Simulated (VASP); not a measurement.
# NiF4 (Pm-3m) in VASP: a series of runs, part 2 of 2

VASP 6.6.1. Earlier steps stand in the parts before.

### Step 4. Single point, PBE, collinear spin, ferromagnetic start

This run uses another cell than the first one, of 11.84 Å³/atom.

Contents of INCAR:

```
PREC = Accurate ; ENCUT = 600
EDIFF = 1E-6 ; ISMEAR = 0
SIGMA = 0.15 ; LREAL = False
LASPH = True ; NELM = 200
ALGO = Normal ; ISIF = 2
LWAVE = False ; LCHARG = False
ISPIN = 2 ; MAGMOM = 2 0 0 0 0
LORBIT = 11 ; LMAXMIX = 4
GGA = PE ; NBANDS = 31
GGA_COMPAT = False
```

Contents of KPOINTS:

```
regular mesh
0
Gamma
  3 3 3
```

Contents of POSCAR:

```
NiF4
1.0
    3.8968559537      0.0000000000      0.0000000000
    0.0000000000      3.8968559537      0.0000000000
    0.0000000000      0.0000000000      3.8968559537
Ni F
1 4
Direct
    0.5000000000      0.5000000000      0.5000000000
    0.5000000000      0.0000000000      0.0000000000
    0.0000000000      0.5000000000      0.0000000000
    0.0000000000      0.0000000000      0.5000000000
    0.0000000000      0.0000000000      0.0000000000
```

Command:

```bash
$ cat potpaw_PBE.64/Ni/POTCAR potpaw_PBE.64/F/POTCAR > POTCAR
$ mpirun -np 1 vasp_std > vasp.out
```

It took 28 s on 1 thread of Intel Xeon 8481C, shared host; peak memory 0.2 GiB.

Results (log left out):

```
Free energy                                           : -12.0686 eV
Pressure                                              : 0.3 GPa
Band gap on the k mesh                                : zero (filled and empty bands overlap)
Net moment                                            : 2.00 μB per cell
Site moments                                          : Ni +1.54; F +0.10 μB
Valence electrons inside the program's atomic spheres : Ni 8.30; F 5.93, 5.82 (each value once)
```

Levels at points of the mesh, in eV from the Fermi level:
Spin up:
```
           k point  band 17  band 18  band 19  band 20  band 21  band 22
(0.00, 0.00, 0.00)    -1.72    -1.72     1.26     1.26     1.26     1.33
```
Spin down:
```tsv
k point	band 14	band 15	band 16	band 17	band 18	band 19	band 20	band 21
(0.00, 0.00, 0.00)	-0.86	-0.86	-0.16	-0.16	-0.16	1.52	1.52	1.52
```

Caveat: the k points lie up to 0.54 Å⁻¹ apart, too coarse for converged energies and pressures of a metal; a cell with one magnetic atom can't hold antiferromagnetic order, which such compounds often take; semilocal functionals often make such compounds metallic where correlation or magnetic order opens a gap, which also shifts bond lengths.

### Step 5. Relaxation of cell and atoms, PBE, collinear spin, ferromagnetic start

This run uses another cell than the first one, of 11.26 Å³/atom.

Contents of INCAR:

```
  PREC = Accurate
  ENCUT = 600
  EDIFF = 1E-7
  ISMEAR = 0
  SIGMA = 0.15
  LREAL = False
  LASPH = True
  NELM = 200
  ALGO = Normal
  ISIF = 3
  LWAVE = False
  LCHARG = False
  ISPIN = 2
  MAGMOM = 2 0 0 0 0
  LORBIT = 11
  LMAXMIX = 4
  GGA = PE
  IBRION = 2
  NSW = 36
  EDIFFG = -0.08
  GGA_COMPAT = False
  NELMIN = 4
```

Contents of KPOINTS:

```
Automatic mesh
0
Gamma
  3 3 3
```

Changes to POSCAR since step 4:

```diff
@@ -2,5 +2,5 @@
 1.0
-    3.8968559537      0.0000000000      0.0000000000
-    0.0000000000      3.8968559537      0.0000000000
-    0.0000000000      0.0000000000      3.8968559537
+    3.8329593800      0.0000000000      0.0000000000
+    0.0000000000      3.8329593800      0.0000000000
+    0.0000000000      0.0000000000      3.8329593800
 Ni F
```

Command:

```bash
$ cat potpaw_PBE.64/Ni/POTCAR potpaw_PBE.64/F/POTCAR > POTCAR
$ mpirun -np 1 vasp_std > vasp.out
```

Wall time 1.8 min (1 thread of Intel Xeon 8481C, shared host); peak memory 0.21 GiB.

It converged, with:

| Item | Value |
| --- | --- |
| Free energy | -12.0583 eV |
| Relaxed volume | 11.76 Å³/atom |
| Relaxed cell | a = 3.889 Å, b = 3.889 Å, c = 3.889 Å, α = 90.00°, β = 90.00°, γ = 90.00° |
| Space group after relaxing (to 0.1 Å) | Pm-3m (No. 221) |
| Energy gained by relaxing | 7.7 meV/atom |
| Ionic steps | 2 |
| Pressure after relaxing | 0.8 GPa |
| Band gap on the k mesh | zero (filled and empty bands overlap) |
| Net moment | 2.00 μB per cell |
| Site moments | Ni +1.54; F +0.10 μB |
| Valence electrons inside the program's atomic spheres | Ni 8.30; F 5.93, 5.82 (each value once) |

The path:
| step | energy change (eV) | largest force (eV/Å) | pressure (GPa) | volume (Å³) |
| --- | --- | --- | --- | --- |
| 1 | 0.0000 | 0.0000 | 4.31 | 56.31 |
| 2 | -0.0383 | 0.0000 | 0.80 | 58.82 |

Final structure:
```
Ni F
1.0
     3.88894    0.00000    0.00000
     0.00000    3.88894    0.00000
     0.00000    0.00000    3.88894
Ni F
1 4
Cartesian
  1.9445 1.9445 1.9445
  1.9445 0.0000 0.0000
  0.0000 1.9445 0.0000
  0.0000 0.0000 1.9445
  0.0000 0.0000 0.0000
```

Levels at points of the mesh, in eV from the Fermi level:
Spin up:
| k point | band 15 | band 16 | band 17 | band 18 | band 19 | band 20 | band 21 | band 22 | band 23 | band 24 |
| --- | --- | --- | --- | --- | --- | --- | --- | --- | --- | --- |
| (0.00, 0.00, 0.00) | -1.91 | -1.91 | -1.72 | -1.72 | 1.27 | 1.27 | 1.27 | 1.33 | 11.52 | 11.52 |
Spin down:
```tsv
k point	band 14	band 15	band 16	band 17	band 18	band 19	band 20	band 21
(0.00, 0.00, 0.00)	-0.86	-0.86	-0.17	-0.17	-0.17	1.53	1.53	1.53
```

Caveat: the k points lie up to 0.54 Å⁻¹ apart in the final cell, too coarse for converged energies and pressures of a metal; a cell with one magnetic atom can't hold antiferromagnetic order, which such compounds often take; semilocal functionals often make such compounds metallic where correlation or magnetic order opens a gap, which also shifts bond lengths. With open d or f shells a metallic result of PBE can be an artefact of self-interaction; +U or a hybrid may open a gap.

### Step 6. Single point, PBE, collinear spin, ferromagnetic start

This run uses another cell than the first one, of 11.86 Å³/atom.

Contents of INCAR:

```
SYSTEM = NiF4
ALGO = Normal
EDIFF = 1E-6
ENCUT = 600
GGA = PE
GGA_COMPAT = .FALSE.
ISIF = 2
ISMEAR = 0
ISPIN = 2
LASPH = .TRUE.
LCHARG = .TRUE.
LELF = .TRUE.
LMAXMIX = 4
LORBIT = 11
LREAL = .FALSE.
LVHAR = .TRUE.
LWAVE = .FALSE.
MAGMOM = 2 0 0 0 0
NBANDS = 31
NELM = 200
PREC = Accurate
SIGMA = 0.15
```

Contents of KPOINTS:

```
k-points
0
G
  3 3 3
  0 0 0
```

Contents of POSCAR:

```
NiF4
1.0
    3.8990863399      0.0000000000      0.0000000000
    0.0000000000      3.8990863399      0.0000000000
    0.0000000000      0.0000000000      3.8990863399
Ni F
1 4
Direct
    0.0000000000      0.0000000000      0.0000000000
    0.5000000000      0.5000000000      0.5000000000
    0.0000000000      0.5000000000      0.5000000000
    0.5000000000      0.0000000000      0.5000000000
    0.5000000000      0.5000000000      0.0000000000
```

Potentials or basis: VASP PAW PBE potentials, release 64 (Ni, F).

Command:

```bash
$ cat potpaw_PBE.64/Ni/POTCAR potpaw_PBE.64/F/POTCAR > POTCAR
$ mpirun -np 1 vasp_std > vasp.out
```

OUTCAR:

```text
SYSTEM = NiF4
   EDIFF = 1E-6
   ENCUT = 600
   GGA = PE
   ISIF = 2
   ISMEAR = 0
   ISPIN = 2
   LASPH = .TRUE.
   LORBIT = 11
   LREAL = .FALSE.
   NELM = 200
   PREC = Accurate

 ion  position               nearest neighbor table
   1  0.000  0.000  0.000-
   2  0.500  0.500  0.500-
   3  0.000  0.500  0.500-
   4  0.500  0.000  0.500-
   5  0.500  0.500  0.000-

  LATTYP: Found a simple cubic cell.
 ALAT       =     3.8990863399

  Lattice vectors:

 A1 = (   3.8990863399,   0.0000000000,   0.0000000000)
 A2 = (   0.0000000000,   3.8990863399,   0.0000000000)
 A3 = (   0.0000000000,   0.0000000000,   3.8990863399)

Analysis of symmetry for initial positions (statically):
=====================================================================
 Subroutine PRICEL returns:
 Original cell was already a primitive cell.

 Routine SETGRP: Setting up the symmetry group for a
 simple cubic supercell.

 Subroutine GETGRP returns: Found 48 space group operations
 (whereof 48 operations were pure point group operations)
 out of a pool of 48 trial point group operations.

The static configuration has the point symmetry O_h .

Analysis of symmetry for dynamics (positions and initial velocities):
=====================================================================
 Subroutine PRICEL returns:
 Original cell was already a primitive cell.

 Routine SETGRP: Setting up the symmetry group for a
 simple cubic supercell.

 Subroutine GETGRP returns: Found 48 space group operations
 (whereof 48 operations were pure point group operations)
 out of a pool of 48 trial point group operations.

The dynamic configuration has the point symmetry O_h .

Analysis of structural, dynamic, and magnetic symmetry:
=====================================================================
 Subroutine PRICEL returns:
 Original cell was already a primitive cell.

 Routine SETGRP: Setting up the symmetry group for a
[... 143 lines left out ...]
 cond. band min:      -0.0119585439   @ k =   0.3333   0.3333   0.3333
 fundamental gap:      0.0389735244
 Fermi energy:        -0.0336452439

 spin component 1

 k-point     1 :       0.0000    0.0000    0.0000
  band No.  band energies     occupation
      1     -23.4059      1.00000
      2     -20.6847      1.00000
      3     -20.6847      1.00000
      4     -19.4489      1.00000
      5      -5.8830      1.00000
      6      -5.8830      1.00000
[... 125 lines left out ...]
     30      19.6542      0.00000
     31      20.2084      0.00000
 Fermi energy:        -0.0336452439

 spin component 2

 k-point     1 :       0.0000    0.0000    0.0000
  band No.  band energies     occupation
      1     -23.2230      1.00000
      2     -20.4820      1.00000
      3     -20.4820      1.00000
      4     -19.2412      1.00000
      5      -5.7053      1.00000
      6      -5.7053      1.00000
[... 125 lines left out ...]
     30      19.7864      0.00000
     31      20.3066      0.00000

------------------------ aborting loop because EDIFF is reached ----------------------------------------

  FORCE on cell =-STRESS in cart. coord.  units (eV):
  Direction    XX          YY          ZZ          XY          YZ          ZX
  --------------------------------------------------------------------------------------
  -------------------------------------------------------------------------------------
  Total        0.0799640      0.0799640      0.0799640     -0.0000000      0.0000000      0.0000000
  in kB        2.1613086      2.1613086      2.1613086     -0.0000000      0.0000000      0.0000000
  external PRESSURE =       2.1613086 kB  Pullay stress =       0.0000000 kB

 VOLUME and BASIS-vectors are now :
 -----------------------------------------------------------------------------
  energy-cutoff  :      600.00
  volume of cell :       59.28
      direct lattice vectors                 reciprocal lattice vectors
     3.899086340  0.000000000  0.000000000     0.256470340  0.000000000  0.000000000
     0.000000000  3.899086340  0.000000000     0.000000000  0.256470340  0.000000000
     0.000000000  0.000000000  3.899086340     0.000000000  0.000000000  0.256470340

 POSITION                                       TOTAL-FORCE (eV/Angst)
 -----------------------------------------------------------------------------------
      0.00000      0.00000      0.00000         0.000000      0.000000      0.000000
      1.94954      1.94954      1.94954         0.000000      0.000000      0.000000
      0.00000      1.94954      1.94954         0.000000      0.000000      0.000000
      1.94954      0.00000      1.94954         0.000000      0.000000      0.000000
      1.94954      1.94954      0.00000         0.000000      0.000000      0.000000
 -----------------------------------------------------------------------------------
    total drift:                                0.000000     -0.000000     -0.000000

  FREE ENERGIE OF THE ION-ELECTRON SYSTEM (eV)
  ---------------------------------------------------
  free  energy   TOTEN  =       -12.0687767422 eV

  energy  without entropy=      -11.9467176316  energy(sigma->0) =      -12.00774719

 total charge

# of ion       s       p       d       tot
------------------------------------------
    1        0.111   0.066   8.124   8.301
    2        1.791   4.030   0.000   5.821
    3        1.756   4.173   0.000   5.929
    4        1.756   4.173   0.000   5.929
    5        1.756   4.173   0.000   5.929
--------------------------------------------------
tot          7.171  16.614   8.124  31.909

 magnetization (x)

# of ion       s       p       d       tot
------------------------------------------
    1        0.004   0.001   1.536   1.541
    2        0.002   0.097   0.000   0.098
    3        0.001   0.103   0.000   0.104
    4        0.001   0.103   0.000   0.104
    5        0.001   0.103   0.000   0.104
--------------------------------------------------
tot          0.008   0.406   1.536   1.951
```

stdout:

```text
POSCAR found type information on POSCAR NiF
 POSCAR found :  2 types and       5 ions
 scaLAPACK will be used
 LDA part: xc-table for (Slater+PW92), standard interpolation
 POSCAR, INCAR and KPOINTS ok, starting setup
 FFT: planning ... GRIDC
 FFT: planning ... GRID_SOFT
 FFT: planning ... GRID
 WAVECAR not read
 entering main loop
```

It took 38 s on 1 thread of Intel Xeon 8481C, shared host; peak memory 0.2 GiB.

Results:

| Quantity | Value |
| --- | --- |
| Free energy | -12.0688 eV |
| Pressure | 0.2 GPa |
| Band gap on the k mesh | zero (filled and empty bands overlap) |
| Net moment | 2.00 μB per cell |
| Site moments | Ni +1.54; F +0.10 μB |
| Valence electrons inside the program's atomic spheres | Ni 8.30; F 5.82, 5.93 (each value once) |

Caveat: the k points lie up to 0.54 Å⁻¹ apart, too coarse for converged energies and pressures of a metal; a cell with one magnetic atom can't hold antiferromagnetic order, which such compounds often take; semilocal functionals often make such compounds metallic where correlation or magnetic order opens a gap, which also shifts bond lengths.

### Step 7. Summary

| task | cell | gap on the mesh (eV) | pressure (GPa) | moment (μB) |
| --- | --- | --- | --- | --- |
| single point | a = 3.771 Å, 5 atoms, atomic positions A | none | -0.2 | 1.48 |
| single point | a = 3.773 Å, 5 atoms, atomic positions A | none | -0.3 | 1.48 |
| single point | a = 3.897 Å, 5 atoms, atomic positions B | none | 0.3 | 2.00 |
| relaxation of cell and atoms | relaxed from a = 3.833 Å, 5 atoms, atomic positions B | none | 0.8 | 2.00 |
| single point | a = 3.899 Å, 5 atoms, atomic positions B | none | 0.2 | 2.00 |

Alike in all rows: level PBE; potentials or basis VASP PAW PBE potentials, release 64 (Ni, F); spin collinear, ferromagnetic start; k mesh 3 × 3 × 3; cutoff (eV) 600; smearing gaussian 0.15 eV.

Caveats: all runs use coarse meshes; a cell with one magnetic atom can't hold antiferromagnetic order, which such compounds often take; semilocal functionals often make such compounds metallic where correlation or magnetic order opens a gap, which also shifts bond lengths.

Absolute energies hang on the potentials; compare differences alone.

The gap in the log of VASP goes by the Fermi energy; the results here count the filled bands.